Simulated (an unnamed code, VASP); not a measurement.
Two plane-wave programs on Ba

```
CELL_PARAMETERS angstrom
4.56721 0.00000 0.00000
-2.28360 3.95532 0.00000
0.00000 0.00000 7.49276
ATOMIC_POSITIONS crystal
Ba 0.33333 0.66667 0.25000
Ba 0.66667 0.33333 0.75000
```

Alike in both runs: functional revPBE; k mesh 8 × 8 × 5; occupations fermi-dirac, width 0.1 eV; no spin polarisation.

The unnamed code relaxed the structure, and its values are those at the end. VASP's run is a single point on that final structure, the one shown.

```csv
,VASP,unnamed code
version,VASP 6.6.1,unnamed code
potentials or method,"VASP PAW PBE potentials, release 64 (Ba_sv)","plane waves (420 eV) with PAW, scalar-relativistic"
plane-wave cutoff (eV),520,420
valence electrons in the cell,20,20
```

|  | VASP | unnamed code | unnamed code less VASP |
| --- | --- | --- | --- |
| pressure (GPa) | 0.1 | 0.0 | -0.03 |

VASP's potentials were made for PBE, not for revPBE.

Neither program's run includes spin-orbit coupling.
